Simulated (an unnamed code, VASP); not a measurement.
# Be2H3 in VASP and in the unnamed code

```xyz
5
Lattice="2.2512 -0.0067 0.0035 0.0076 3.1601 -0.0028 0.3719 0.0282 6.5239" Properties=species:S:1:pos:R:3 pbc="T T T"
Be    2.2523    0.9421    0.7406
Be    0.3796    2.5545    5.5471
H     2.2567    2.5220    0.4268
H     1.5066    2.5517    4.6824
H     1.1252    0.9461    1.6530
```

Change from the starting cell: the structure that the rattled A-type sesquioxide type (P-3m1, No. 164) fell into.

Alike in both runs: functional PBE; k mesh 16 × 12 × 6; occupations gaussian, width 0.1 eV; no spin polarisation.

The unnamed code relaxed the structure, and its values are those at the end. VASP's run is a single point on that final structure, the one shown.

```csv
,VASP,unnamed code
version,VASP 6.6.1,unnamed code
potentials or method,"VASP PAW PBE potentials, release 64 (Be, H)","scalar-relativistic, plane waves, PAW"
plane-wave cutoff (eV),520,420
valence electrons in the cell,7,7
```

|  | VASP | unnamed code | unnamed code less VASP |
| --- | --- | --- | --- |
| gap on the k mesh at the Fermi level (eV) | none | none | - |
| pressure (GPa) | 0.0 | 0.0 | +0.05 |
| rms of the force components (eV/Å) | 0.005 | 0.001 | -0.0042 |

A gap of «none» marks a metal or a gap that the smearing closes.

How long it took:

- unnamed code: 92 s of wall time on 1 thread of an Intel Xeon 6975P-C (Granite Rapids), started by `dft run input.yaml --threads 1 --pin off --max-ram 2560MiB --backend cpu --events-out ev --progress --plain --runs-dir out`.

Each time is that of a single run on a shared host, so it is rough. The unnamed code's time covers its whole relaxation, of 8 steps. The unnamed code was a development build. These times show the scale of the cost.
